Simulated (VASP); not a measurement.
# CrTeSe in VASP: notebook

CrTeSe is run at these levels: LDA, PBEsol; tasks: single point.

Everything below comes from runs of VASP 6.6.1. Logs are shortened: lines on timing, memory, paths and dates and some standing lists are left out, and cuts for length are marked.

**1. The cell of the first run**

The cell holds a slab with vacuum, 3 atoms: a = 3.261 Å, b = 3.261 Å, c = 30.753 Å, α = 90.00°, β = 90.00°, γ = 120.00°.

**2. Single point, LDA**

The input, INCAR:

```
  ALGO = Normal
  DIPOL = 0.5 0.5 0.293
  EDIFF = 1E-6
  ENCUT = 520
  IDIPOL = 3
  ISIF = 2
  ISMEAR = -1
  LASPH = True
  LCHARG = False
  LDIPOL = True
  LREAL = False
  LWAVE = False
  NBANDS = 19
  NELM = 100
  PREC = Accurate
  SIGMA = 0.02
```

The input, KPOINTS:

```
k-points
0
Gamma
  12 12 1
```

The input, POSCAR:

```
CrTeSe
1.0
    3.2607983886      0.0000000000      0.0000000000
   -1.6303991943      2.8239342411      0.0000000000
    0.0000000000      0.0000000000     30.7528300408
Cr Se Te
1 1 1
Direct
    0.3333333333      0.6666666667      0.2955099973
    0.6666666667      0.3333333333      0.3438523518
    0.6666666667      0.3333333333      0.2386056287
```

Potentials or basis: VASP PAW LDA potentials, release 64 (Cr_pv, Se, Te).

Run with:

```
> cat potpaw_LDA.64/Cr_pv/POTCAR potpaw_LDA.64/Se/POTCAR potpaw_LDA.64/Te/POTCAR > POTCAR
> mpirun -np 1 vasp_std > vasp.out
```

OUTCAR:

```text
EDIFF = 1E-6
   ENCUT = 520
   ISIF = 2
   ISMEAR = -1
   LASPH = True
   LREAL = False
   NELM = 100
   PREC = Accurate

 ion  position               nearest neighbor table
   1  0.333  0.667  0.296-   2 2.40   2 2.40   2 2.40   3 2.57   3 2.57   3 2.57
   2  0.667  0.333  0.344-   1 2.40   1 2.40   1 2.40   3 3.24
   3  0.667  0.333  0.239-   1 2.57   1 2.57   1 2.57   2 3.24

  LATTYP: Found a hexagonal cell.
 ALAT       =     3.2607983886
 C/A-ratio  =     9.4310737359

  Lattice vectors:

 A1 = (   3.2607983886,   0.0000000000,   0.0000000000)
 A2 = (  -1.6303991943,   2.8239342411,   0.0000000000)
 A3 = (   0.0000000000,   0.0000000000,  30.7528300408)

Analysis of symmetry for initial positions (statically):
=====================================================================
 Subroutine PRICEL returns:
 Original cell was already a primitive cell.

 Routine SETGRP: Setting up the symmetry group for a
 hexagonal supercell.

 Subroutine GETGRP returns: Found  6 space group operations
 (whereof  6 operations were pure point group operations)
 out of a pool of 24 trial point group operations.

The static configuration has the point symmetry C_3v.

Analysis of symmetry for dynamics (positions and initial velocities):
=====================================================================
 Subroutine PRICEL returns:
 Original cell was already a primitive cell.

 Routine SETGRP: Setting up the symmetry group for a
 hexagonal supercell.

 Subroutine GETGRP returns: Found  6 space group operations
 (whereof  6 operations were pure point group operations)
 out of a pool of 24 trial point group operations.

The dynamic configuration has the point symmetry C_3v.

 Subroutine INISYM returns: Found  6 space group operations
 (whereof  6 operations are pure point group operations),
 and found     1 'primitive' translations

----------------------------------------------------------------------------------------

                                     Primitive cell

  volume of cell :     283.1807

  direct lattice vectors                    reciprocal lattice vectors
     3.260798389  0.000000000  0.000000000     0.306673361  0.177057947  0.000000000
    -1.630399194  2.823934241  0.000000000     0.000000000  0.354115895  0.000000000
     0.000000000  0.000000000 30.752830041     0.000000000  0.000000000  0.032517333

  length of vectors
     3.260798389  3.260798389 30.752830041     0.354115895  0.354115895  0.032517333

  position of ions in fractional coordinates (direct lattice)
     0.333333333  0.666666667  0.295509997
     0.666666667  0.333333333  0.343852352
     0.666666667  0.333333333  0.238605629

  ion indices of the primitive-cell ions
   primitive index   ion index
                 1           1
                 2           2
                 3           3

----------------------------------------------------------------------------------------

 KPOINTS: k-points

Automatic generation of k-mesh.
 Grid dimensions read from file:
 generate k-points for:   12   12    1

 Generating k-lattice:

  Cartesian coordinates                     Fractional coordinates (reciprocal lattice)
     0.025556113  0.014754829  0.000000000     0.083333333  0.000000000  0.000000000
     0.000000000  0.029509658  0.000000000     0.000000000  0.083333333  0.000000000
     0.000000000  0.000000000  0.032517333     0.000000000  0.000000000  1.000000000

  Length of vectors
     0.029509658  0.029509658  0.032517333

  Shift w.r.t. Gamma in fractional coordinates (k-lattice)
     0.000000000  0.000000000  0.000000000

 Subroutine IBZKPT returns following result:
 ===========================================

 Found     19 irreducible k-points:

 Following reciprocal coordinates:
            Coordinates               Weight
  0.000000  0.000000  0.000000      1.000000
  0.083333 -0.000000  0.000000      6.000000
  0.166667 -0.000000  0.000000      6.000000
  0.250000 -0.000000  0.000000      6.000000
  0.333333 -0.000000  0.000000      6.000000
  0.416667 -0.000000  0.000000      6.000000
[... 11 lines left out ...]
  0.333333  0.250000  0.000000     12.000000
  0.333333  0.333333  0.000000      2.000000
   k-points           NKPTS =     19   k-points in BZ     NKDIM =     19   number of bands    NBANDS=     19
   number of dos      NEDOS =    301   number of ions     NIONS =      3
   total plane-waves  NPLWV = 138240
   dimension x,y,z NGX =    24 NGY =   24 NGZ =  240
   dimension x,y,z NGXF=    48 NGYF=   48 NGZF=  480
   ions per type =               1   1   1
   NGX,Y,Z   is equivalent  to a cutoff of  12.24, 12.24, 12.97 a.u.
   NGXF,Y,Z  is equivalent  to a cutoff of  24.47, 24.47, 25.95 a.u.
 SYSTEM =  unknown system
   PREC   = accura    normal or accurate (medium, high low for compatibility)
   ISTART =      0    job   : 0-new  1-cont  2-samecut
   ICHARG =      2    charge: 1-file 2-atom 10-const
   ISPIN  =      1    spin polarized calculation?
   LNONCOLLINEAR =      F non collinear calculations
   LSORBIT =      F    spin-orbit coupling
   LASPH  =      T    aspherical Exc in radial PAW
   ENCUT  =  520.0 eV  38.22 Ry    6.18 a.u.   6.06  6.06 57.18*2*pi/ulx,y,z
   NELM   =    100;   NELMIN=  2; NELMDL= -5     # of ELM steps
   EDIFF  = 0.1E-05   stopping-criterion for ELM
   LREAL  =      F    real-space projection
   EDIFFG = 0.1E-04   stopping-criterion for IOM
   NSW    =      0    number of steps for IOM
   IBRION =     -1    ionic relax: 0-MD 1-quasi-New 2-CG
   NFREE  =      0    steps in history (QN), initial steepest desc. (CG)
   ISIF   =      2    stress and relaxation
   ISYM   =      2    0-nonsym 1-usesym 2-fastsym
   POTIM  = 0.5000    time-step for ionic-motion
   TEBEG  =    0.0;   TEEND  =   0.0 temperature during run
   PSTRESS=    0.0 pullay stress
   NELECT =      24.0000    total number of electrons
   NUPDOWN=      -1.0000    fix difference up-down
   EMIN   =  10.00;   EMAX   =-10.00  energy-range for DOS
   EFERMI =   0.00;   METHOD = LEGACY
   ISMEAR =    -1;   SIGMA  =   0.02  broadening in eV -4-tet -1-fermi 0-gaus
   EFERMI_NEDOS =   21; number of points for ismear=-14 and -15
   IALGO  =     38    algorithm
   IMIX   =      4    mixing-type and parameters
     AMIX     =   0.40;   BMIX     =  1.00
     AMIX_MAG =   1.60;   BMIX_MAG =  1.00
  volume/ion in A,a.u.               =      94.39       637.00
  Fermi-wavevector in a.u.,A,eV,Ry     =   0.719102  1.358906  7.035684  0.517108
  Thomas-Fermi vector in A             =   1.808212
   LORBIT       =      0    0 simple, 1 ext, 2 COOP (PROOUT), +10 PAW based schemes
   GGA     = CA    functional components
   LHFCALC =     F    Hartree Fock is set to
   AEXX    =    0.0000 exact exchange contribution
   IVDW    =     0    specifies the selected vdW correction
   LEPSILON=     F    determine dielectric tensor
   LRPA    =     F    only Hartree local field effects (RPA)
 non-spin polarized calculation
  energy-cutoff  :      520.00
  volume of cell :      283.18
 maximum number of plane-waves:      7710
   NGX = 13   NGY = 13   NGZ =115

 number of electron      24.0000000 magnetization

 dipolmoment           0.000000      0.000000      0.041160 electrons x Angstroem

 Free energy of the ion-electron system (eV)
  ---------------------------------------------------
  ext. energy  EPLUGINS =         0.00000000
  ---------------------------------------------------
  free energy    TOTEN  =       -19.32253891 eV

  energy without entropy =      -19.32253891  energy(sigma->0) =      -19.32253891

 E-fermi :  -2.2940     XC(G=0):  -2.7166

 val. band max:       -2.6764282919   @ k =   0.3333   0.3333   0.0000
 cond. band min:      -1.9270165824   @ k =   0.3333   0.3333   0.0000
 fundamental gap:      0.7494117095
 Fermi energy:        -2.2940415311

 k-point     1 :       0.0000    0.0000    0.0000
  band No.  band energies     occupation
      1     -45.0552      2.00000
      2     -44.9585      2.00000
      3     -44.9585      2.00000
      4     -16.9267      2.00000
      5     -15.7162      2.00000
      6      -8.1477      2.00000
[... 11 lines left out ...]
     18       2.4090      0.00000
     19       2.5687      0.00000

 k-point     2 :       0.0833   -0.0000    0.0000
  band No.  band energies     occupation
      1     -45.0542      2.00000
      2     -44.9631      2.00000
      3     -44.9596      2.00000
      4     -16.8258      2.00000
      5     -15.6186      2.00000
      6      -8.0368      2.00000
[... 11 lines left out ...]
     18       2.5461      0.00000
     19       2.7101      0.00000

 k-point     3 :       0.1667   -0.0000    0.0000
  band No.  band energies     occupation
      1     -45.0517      2.00000
      2     -44.9756      2.00000
      3     -44.9626      2.00000
      4     -16.5359      2.00000
      5     -15.3282      2.00000
      6      -7.7214      2.00000
[... 11 lines left out ...]
     18       2.9331      0.00000
     19       3.0902      0.00000

 k-point     4 :       0.2500   -0.0000    0.0000
  band No.  band energies     occupation
      1     -45.0482      2.00000
      2     -44.9927      2.00000
      3     -44.9666      2.00000
      4     -16.1006      2.00000
      5     -14.8544      2.00000
      6      -7.2794      2.00000
[... 11 lines left out ...]
     18       3.5449      0.00000
     19       3.6832      0.00000

 k-point     5 :       0.3333   -0.0000    0.0000
  band No.  band energies     occupation
      1     -45.0446      2.00000
      2     -45.0096      2.00000
      3     -44.9706      2.00000
      4     -15.6065      2.00000
      5     -14.2305      2.00000
      6      -7.4365      2.00000
[... 11 lines left out ...]
     18       3.3676      0.00000
     19       3.5259      0.00000

 k-point     6 :       0.4167   -0.0000    0.0000
  band No.  band energies     occupation
      1     -45.0421      2.00000
      2     -45.0220      2.00000
      3     -44.9735      2.00000
      4     -15.1934      2.00000
      5     -13.5802      2.00000
      6      -8.4748      2.00000
[... 11 lines left out ...]
     18       3.3788      0.00000
     19       3.8247      0.00000

 k-point     7 :       0.5000   -0.0000    0.0000
  band No.  band energies     occupation
      1     -45.0411      2.00000
      2     -45.0265      2.00000
      3     -44.9746      2.00000
      4     -15.0276      2.00000
      5     -13.2565      2.00000
      6      -8.9718      2.00000
[... 11 lines left out ...]
     18       3.3787      0.00000
     19       3.7822      0.00000

 k-point     8 :       0.0833    0.0833    0.0000
  band No.  band energies     occupation
      1     -45.0525      2.00000
      2     -44.9714      2.00000
      3     -44.9619      2.00000
      4     -16.6303      2.00000
      5     -15.4245      2.00000
      6      -7.8231      2.00000
[... 146 lines left out ...]
 k-point    15 :       0.3333    0.1667    0.0000
  band No.  band energies     occupation
      1     -45.0412      2.00000
      2     -45.0180      2.00000
      3     -44.9832      2.00000
      4     -15.0583      2.00000
      5     -13.3566      2.00000
      6      -8.1798      2.00000
[... 11 lines left out ...]
     18       3.3796      0.00000
     19       4.4803      0.00000

 k-point    16 :       0.4167    0.1667    0.0000
  band No.  band energies     occupation
      1     -45.0403      2.00000
      2     -45.0210      2.00000
      3     -44.9850      2.00000
      4     -14.9143      2.00000
      5     -13.0617      2.00000
      6      -8.5836      2.00000
[... 11 lines left out ...]
     18       3.3792      0.00000
     19       4.5082      0.00000

 k-point    17 :       0.2500    0.2500    0.0000
  band No.  band energies     occupation
      1     -45.0411      2.00000
      2     -45.0140      2.00000
      3     -44.9872      2.00000
      4     -15.0684      2.00000
      5     -13.3872      2.00000
      6      -7.7749      2.00000
[... 11 lines left out ...]
     18       3.3792      0.00000
     19       4.1062      0.00000

 k-point    18 :       0.3333    0.2500    0.0000
  band No.  band energies     occupation
      1     -45.0399      2.00000
      2     -45.0150      2.00000
      3     -44.9939      2.00000
      4     -14.8486      2.00000
      5     -12.9491      2.00000
      6      -8.0660      2.00000
[... 11 lines left out ...]
     18       3.3694      0.00000
     19       3.5432      0.00000

 k-point    19 :       0.3333    0.3333    0.0000
  band No.  band energies     occupation
      1     -45.0394      2.00000
      2     -45.0102      2.00000
      3     -45.0015      2.00000
      4     -14.7706      2.00000
      5     -12.7847      2.00000
      6      -7.5575      2.00000
[... 11 lines left out ...]
     18       2.7033      0.00000
     19       3.3843      0.00000

------------------------ aborting loop because EDIFF is reached ----------------------------------------

 vacuum level on the upper side and lower side of the slab       (xc-potential included)         0.390        -0.405

  FORCE on cell =-STRESS in cart. coord.  units (eV):
  Direction    XX          YY          ZZ          XY          YZ          ZX
  --------------------------------------------------------------------------------------
  -------------------------------------------------------------------------------------
  Total        0.0505834      0.0505834      0.0945567      0.0000000      0.0000000      0.0000000
  in kB        0.2861901      0.2861901      0.5349819      0.0000000      0.0000000      0.0000000
  external PRESSURE =       0.3691207 kB  Pullay stress =       0.0000000 kB

 VOLUME and BASIS-vectors are now :
 -----------------------------------------------------------------------------
  energy-cutoff  :      520.00
  volume of cell :      283.18
      direct lattice vectors                 reciprocal lattice vectors
     3.260798389  0.000000000  0.000000000     0.306673361  0.177057947  0.000000000
    -1.630399194  2.823934241  0.000000000     0.000000000  0.354115895  0.000000000
     0.000000000  0.000000000 30.752830041     0.000000000  0.000000000  0.032517333

 POSITION                                       TOTAL-FORCE (eV/Angst)
 -----------------------------------------------------------------------------------
     -0.00000      1.88262      9.08777        -0.000000      0.000000     -0.013860
      1.63040      0.94131     10.57443         0.000000      0.000000      0.038927
      1.63040      0.94131      7.33780         0.000000     -0.000000     -0.025067
 -----------------------------------------------------------------------------------
    total drift:                                0.000000      0.000000     -0.000111

  FREE ENERGIE OF THE ION-ELECTRON SYSTEM (eV)
  ---------------------------------------------------
  free  energy   TOTEN  =       -19.3225389069 eV

  energy  without entropy=      -19.3225389067  energy(sigma->0) =      -19.32253891

 vacuum level on the upper side and lower side of the slab         3.065         2.256
```

Run time: 3.3 min. Hardware: 1 thread of Oxide Virtual Turin-like, shared host; peak memory 0.33 GiB.

Results:

```yaml
Free_energy: -19.3225 eV
Largest_force: 0.039 eV/Å
Band_gap_on_the_k_mesh: 0.75 eV
```

Forces on the atoms (eV/Å):
```
Cr   0.000  0.000 -0.014
Se   0.000  0.000  0.039
Te   0.000  0.000 -0.025
```

Caveat: semilocal functionals underestimate gaps, and a narrow one can read as zero; spin-orbit coupling is left out, which moves the levels of the heavy elements.

[end of part 1 of 2]
